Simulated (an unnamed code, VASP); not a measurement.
**Two plane-wave programs on As**

```xyz
2
Lattice="1.8798 1.0853 3.4858 -1.8798 1.0853 3.4858 0.0000 -2.1705 3.4858" Properties=species:S:1:pos:R:3 pbc="T T T"
As    0.0000    0.0000    2.3795
As    0.0000    0.0000    8.0778
```

Alike in both runs: task single point; functional LDA; k mesh 6 × 6 × 6; occupations gaussian, width 0.1 eV; no spin polarisation.

|  | VASP | unnamed code |
| --- | --- | --- |
| version | VASP 6.6.1 | unnamed code |
| potentials or method | VASP PAW LDA potentials, release 64 (As_d), cutoff 600 eV | scalar-relativistic, plane waves, PAW |
| valence electrons in the cell | 30 | 30 |

|  | VASP | unnamed code | unnamed code less VASP |
| --- | --- | --- | --- |
| gap on the k mesh at the Fermi level (eV) | none | none | - |
| pressure (GPa) | -1.4 | -1.7 | -0.23 |
| traceless stress, the component that is largest in VASP (GPa) | -0.98 | -0.92 | +0.057 |
| rms of the force components (eV/Å) | 0.008 | 0.028 | +0.0195 |

LDA's correlation is that of Perdew and Zunger in VASP and of Perdew and Wang (1992) in the unnamed code. Atom by atom the forces differ by 0.020 eV/Å (rms over components). A gap of «none» marks a metal or a gap that the smearing closes.

How long it took:

|  | VASP | unnamed code |
| --- | --- | --- |
| wall time | not given | 1.4 s |
| run on | 1 core | 2 threads |
| processor | Intel Xeon Platinum 8259CL (Skylake/Cascade Lake) | Intel Xeon at 2.6 GHz (Ice Lake) |
| launch command | `mpirun -np 1 vasp_std > vasp.out` | `dft run input.yaml --threads 2 --pin off --max-ram 6144MiB --backend cpu --events-out ev --progress --plain --runs-dir out` |

Each run was timed once on a shared host, so it is rough. A run may also have computed things that aren't shown. The unnamed code was a development build.
